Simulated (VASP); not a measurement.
# GaP in VASP: notebook

GaP is run at these levels: PBE; tasks: single point.

Everything below comes from runs of VASP 6.6.1. Logs are shortened: lines on timing, memory, paths and dates and some standing lists are left out, and cuts for length are marked.

### Step 1. The cell of the first run

The cell holds a slab with vacuum, 2 atoms: a = 3.853 Å, b = 3.853 Å, c = 28.000 Å, α = 90.00°, β = 90.00°, γ = 120.00°.

### Step 2. Single point, PBE

File INCAR:

```
  PREC = Accurate
  ENCUT = 400
  EDIFF = 1E-6
  ISMEAR = 0
  SIGMA = 0.02
  LREAL = F
  LASPH = T
  NELM = 120
  ALGO = Normal
  ISIF = 2
  LWAVE = F
  LCHARG = F
  LDIPOL = T
  IDIPOL = 3
  DIPOL = 0.5 0.5 0.500
  GGA = PE
  NBANDS = 16
  GGA_COMPAT = F
  NELMDL = -8
```

File KPOINTS:

```
Automatic mesh
0
Gamma
  9 9 1
```

File POSCAR:

```
GaP
1.0
    3.8530000000      0.0000000000      0.0000000000
   -1.9265000000      3.3367958808      0.0000000000
    0.0000000000      0.0000000000     28.0000000000
Ga P
1 1
Direct
    0.3333333333      0.6666666667      0.5051071429
    0.6666666667      0.3333333333      0.4948928571
```

Potentials or basis: VASP PAW PBE potentials, release 64 (Ga_d, P).

On the command line:

```console
$ cat potpaw_PBE.64/Ga_d/POTCAR potpaw_PBE.64/P/POTCAR > POTCAR
$ mpirun -np 1 vasp_std > vasp.out
```

OUTCAR:

```text
PREC = Accurate
   ENCUT = 400
   EDIFF = 1E-6
   ISMEAR = 0
   LREAL = F
   LASPH = T
   NELM = 120
   ISIF = 2
   GGA = PE
   NELMDL = -8

 ion  position               nearest neighbor table
   1  0.333  0.667  0.505-   2 2.24   2 2.24   2 2.24
   2  0.667  0.333  0.495-   1 2.24   1 2.24   1 2.24

  LATTYP: Found a hexagonal cell.
 ALAT       =     3.8530000000
 C/A-ratio  =     7.2670646250

  Lattice vectors:

 A1 = (   3.8530000000,   0.0000000000,   0.0000000000)
 A2 = (  -1.9265000000,   3.3367958808,   0.0000000000)
 A3 = (   0.0000000000,   0.0000000000,  28.0000000000)

Analysis of symmetry for initial positions (statically):
=====================================================================
 Subroutine PRICEL returns:
 Original cell was already a primitive cell.

 Routine SETGRP: Setting up the symmetry group for a
 hexagonal supercell.

 Subroutine GETGRP returns: Found  6 space group operations
 (whereof  6 operations were pure point group operations)
 out of a pool of 24 trial point group operations.

The static configuration has the point symmetry C_3v.

Analysis of symmetry for dynamics (positions and initial velocities):
=====================================================================
 Subroutine PRICEL returns:
 Original cell was already a primitive cell.

 Routine SETGRP: Setting up the symmetry group for a
 hexagonal supercell.

 Subroutine GETGRP returns: Found  6 space group operations
 (whereof  6 operations were pure point group operations)
 out of a pool of 24 trial point group operations.

The dynamic configuration has the point symmetry C_3v.

 Subroutine INISYM returns: Found  6 space group operations
 (whereof  6 operations are pure point group operations),
 and found     1 'primitive' translations

----------------------------------------------------------------------------------------

                                     Primitive cell

  volume of cell :     359.9869

  direct lattice vectors                    reciprocal lattice vectors
     3.853000000  0.000000000  0.000000000     0.259538022  0.149844347  0.000000000
    -1.926500000  3.336795881  0.000000000     0.000000000  0.299688694  0.000000000
     0.000000000  0.000000000 28.000000000     0.000000000  0.000000000  0.035714286

  length of vectors
     3.853000000  3.853000000 28.000000000     0.299688694  0.299688694  0.035714286

  position of ions in fractional coordinates (direct lattice)
     0.333333333  0.666666667  0.505107143
     0.666666667  0.333333333  0.494892857

[... 71 lines left out ...]
   POTIM  = 0.5000    time-step for ionic-motion
   TEBEG  =    0.0;   TEEND  =   0.0 temperature during run
   PSTRESS=    0.0 pullay stress
   NELECT =      18.0000    total number of electrons
   NUPDOWN=      -1.0000    fix difference up-down
   EMIN   =  10.00;   EMAX   =-10.00  energy-range for DOS
   EFERMI =   0.00;   METHOD = LEGACY
   ISMEAR =     0;   SIGMA  =   0.02  broadening in eV -4-tet -1-fermi 0-gaus
   EFERMI_NEDOS =   21; number of points for ismear=-14 and -15
   IALGO  =     38    algorithm
   IMIX   =      4    mixing-type and parameters
     AMIX     =   0.40;   BMIX     =  1.00
     AMIX_MAG =   1.60;   BMIX_MAG =  1.00
  volume/ion in A,a.u.               =     179.99      1214.66
  Fermi-wavevector in a.u.,A,eV,Ry     =   0.603120  1.139731  4.949163  0.363753
  Thomas-Fermi vector in A             =   1.655982
   LORBIT       =      0    0 simple, 1 ext, 2 COOP (PROOUT), +10 PAW based schemes
   GGA     = PE    functional components
   LHFCALC =     F    Hartree Fock is set to
   AEXX    =    0.0000 exact exchange contribution
   IVDW    =     0    specifies the selected vdW correction
   LEPSILON=     F    determine dielectric tensor
   LRPA    =     F    only Hartree local field effects (RPA)
 non-spin polarized calculation
 Gauss-broadening in eV      SIGMA  =   0.02
  energy-cutoff  :      400.00
  volume of cell :      359.99
 maximum number of plane-waves:      6571
 NGX is ok and might be reduce to    28
   NGX = 13   NGY = 13   NGZ = 91

 dipolmoment           0.000000      0.000000      0.000001 electrons x Angstroem

 number of electron      18.0000002 magnetization

 dipolmoment           0.000000      0.000000     -0.042593 electrons x Angstroem

 Free energy of the ion-electron system (eV)
  ---------------------------------------------------
  ext. energy  EPLUGINS =         0.00000000
  ---------------------------------------------------
  free energy    TOTEN  =        -8.24047190 eV

  energy without entropy =       -8.24047190  energy(sigma->0) =       -8.24047190

 E-fermi :  -4.1296     XC(G=0):  -1.5742

 val. band max:       -4.2480289262   @ k =   0.3333   0.3333   0.0000
 cond. band min:      -2.4325809245   @ k =   0.0000   0.0000   0.0000
 fundamental gap:      1.8154480016
 Fermi energy:        -4.1296432596

 k-point     1 :       0.0000    0.0000    0.0000
  band No.  band energies     occupation
      1     -18.8992      2.00000
      2     -18.7546      2.00000
      3     -18.7546      2.00000
      4     -18.6816      2.00000
      5     -18.6816      2.00000
      6     -15.4612      2.00000
[... 205 lines left out ...]
      3     -18.7183      2.00000
      4     -18.6962      2.00000
      5     -18.6745      2.00000
      6     -13.3262      2.00000
[... 8 lines left out ...]
     15       4.3032      0.00000
     16       4.4534      0.00000

------------------------ aborting loop because EDIFF is reached ----------------------------------------

 vacuum level on the upper side and lower side of the slab       (xc-potential included)        -0.302         0.285

  FORCE on cell =-STRESS in cart. coord.  units (eV):
  Direction    XX          YY          ZZ          XY          YZ          ZX
  --------------------------------------------------------------------------------------
  -------------------------------------------------------------------------------------
  Total        1.1041415      1.1041415     -0.0149868      0.0000000      0.0000000      0.0000000
  in kB        4.9141525      4.9141525     -0.0667011      0.0000000      0.0000000      0.0000000
  external PRESSURE =       3.2538680 kB  Pullay stress =       0.0000000 kB

 VOLUME and BASIS-vectors are now :
 -----------------------------------------------------------------------------
  energy-cutoff  :      400.00
  volume of cell :      359.99
      direct lattice vectors                 reciprocal lattice vectors
     3.853000000  0.000000000  0.000000000     0.259538022  0.149844347  0.000000000
    -1.926500000  3.336795881  0.000000000     0.000000000  0.299688694  0.000000000
     0.000000000  0.000000000 28.000000000     0.000000000  0.000000000  0.035714286

 POSITION                                       TOTAL-FORCE (eV/Angst)
 -----------------------------------------------------------------------------------
     -0.00000      2.22453     14.14300         0.000000      0.000000      0.138576
      1.92650      1.11227     13.85700        -0.000000      0.000000     -0.138576
 -----------------------------------------------------------------------------------
    total drift:                               -0.000000     -0.000000      0.000340

  FREE ENERGIE OF THE ION-ELECTRON SYSTEM (eV)
  ---------------------------------------------------
  free  energy   TOTEN  =        -8.2404719033 eV

  energy  without entropy=       -8.2404719033  energy(sigma->0) =       -8.24047190

 vacuum level on the upper side and lower side of the slab         0.772         1.372
```

It took 2 min on 1 thread of Intel Xeon 8481C, shared host; peak memory 0.39 GiB.

Results:

| Quantity | Value |
| --- | --- |
| Free energy | -8.2405 eV |
| Largest force | 0.139 eV/Å |
| Band gap on the k mesh | 1.82 eV (least direct gap 2.29 eV) |

Forces in eV/Å, atoms in the order of the input:
```
Ga   0.000  0.000  0.139
P    0.000  0.000 -0.139
```

Levels at points of the mesh, in eV from the valence-band top:
| k point | band 6 | band 7 | band 8 | band 9 | band 10 | band 11 | band 12 | band 13 |
| --- | --- | --- | --- | --- | --- | --- | --- | --- |
| (0.00, 0.00, 0.00) | -11.21 | -2.31 | -0.55 | -0.55 | 1.82 | 3.96 | 4.82 | 4.82 |

### Step 3. Single point, PBE

This run uses another cell than the first one.

File INCAR:

```
SYSTEM = GaP
PREC = Accurate ; ENCUT = 400
EDIFF = 1E-6 ; ISMEAR = 0
SIGMA = 0.02 ; LREAL = .FALSE.
LASPH = .TRUE. ; NELM = 120
ALGO = Normal ; ISIF = 2
LWAVE = .FALSE. ; LCHARG = .FALSE.
LDIPOL = .TRUE. ; IDIPOL = 3
DIPOL = 0.5 0.5 0.500 ; GGA = PE
NBANDS = 16 ; GGA_COMPAT = .FALSE.
NELMDL = -8
```

File KPOINTS:

```
Automatic mesh
0
G
  9 9 1
  0 0 0
```

File POSCAR:

```
GaP
1.0
    4.0530000000      0.0000000000      0.0000000000
   -2.0265000000      3.5100009615      0.0000000000
    0.0000000000      0.0000000000     28.0000000000
Ga P
1 1
Direct
    0.3333333333      0.6666666667      0.5101964286
    0.6666666667      0.3333333333      0.4898035714
```

Potentials or basis: VASP PAW PBE potentials, release 64 (Ga_d, P).

On the command line:

```console
$ cat potpaw_PBE.64/Ga_d/POTCAR potpaw_PBE.64/P/POTCAR > POTCAR
$ mpirun -np 1 vasp_std > vasp.out
```

Wall time 95 s (1 thread of Intel Xeon 8481C, shared host); peak memory 0.4 GiB.

It converged, with:

| Property | Result |
| --- | --- |
| Free energy | -8.0956 eV |
| Largest force | 0.540 eV/Å |
| Band gap on the k mesh | 1.17 eV (least direct gap 1.45 eV) |

Forces on the atoms (eV/Å):
```
Ga   0.000  0.000 -0.540
P    0.000  0.000  0.540
```

Levels at points of the mesh, in eV from the valence-band top:
| k point | band 7 | band 8 | band 9 | band 10 | band 11 | band 12 |
| --- | --- | --- | --- | --- | --- | --- |
| (0.00, 0.00, 0.00) | -2.24 | -0.28 | -0.28 | 1.17 | 3.47 | 4.83 |
